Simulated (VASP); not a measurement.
Set up this calculation in VASP 6.6.1, as the native input.

| Item | Value |
| --- | --- |
| Task | single point |
| Functional | LDA |
| Potentials or basis | VASP PAW LDA potentials, release 64 (Li_sv, Hf_pv, O) |
| Cutoff | 750 eV |
| k mesh | 5 × 5 × 6 |
| Occupations | methfessel-paxton, width 0.1 eV |
| Spin | no spin polarisation |
| Dipole correction | no |
| Further INCAR settings | ALGO = Normal; EDIFF = 1e-06; NBANDS = 26 |

The structure of Li2HfO3 lies in POSCAR:

```
Li2HfO3
1.0
    4.8206452300     -2.0963743200      0.0000000000
    4.8206452300      2.0963743200      0.0000000000
   -0.0691774500      0.0000000000      3.2072070500
Li Hf O
2 1 3
Direct
    0.6566882800      0.6566882800      0.5071920700
    0.3433117200      0.3433117200      0.4928079300
    0.0000000000      0.0000000000      0.0000000000
    0.8597577100      0.8597577100      0.4906698900
    0.5000000000      0.5000000000      0.0000000000
    0.1402422900      0.1402422900      0.5093301100
```

These files were run (other wordings do the same):

INCAR

```
SYSTEM = Li2HfO3
PREC = Accurate
ENCUT = 750
EDIFF = 1E-6
ISMEAR = 1
SIGMA = 0.1
LREAL = .FALSE.
LASPH = .TRUE.
NELM = 120
ALGO = Normal
ISIF = 2
LWAVE = .FALSE.
LCHARG = .FALSE.
NBANDS = 26
GGA_COMPAT = .FALSE.
```

KPOINTS

```
Automatic mesh
0
G
  5 5 6
  0 0 0
```

Potentials or basis: VASP PAW LDA potentials, release 64 (Li_sv, Hf_pv, O).

The run is started by

```bash
$ cat potpaw_LDA.64/Li_sv/POTCAR potpaw_LDA.64/Hf_pv/POTCAR potpaw_LDA.64/O/POTCAR > POTCAR
$ mpirun -np 1 vasp_std > vasp.out
```

It gave:

```json
{"Pressure": "-9.8 GPa", "Largest force": "0.398 eV/Å", "Band gap on the k mesh": "3.95 eV (least direct gap 4.42 eV)"}
```

Caveat: the cell stands under tension; spin-orbit coupling is left out, which moves the levels of the heavy elements.

Wall time 2 min on 1 thread of Intel Xeon 8481C, on a shared host, peak memory 0.29 GiB.
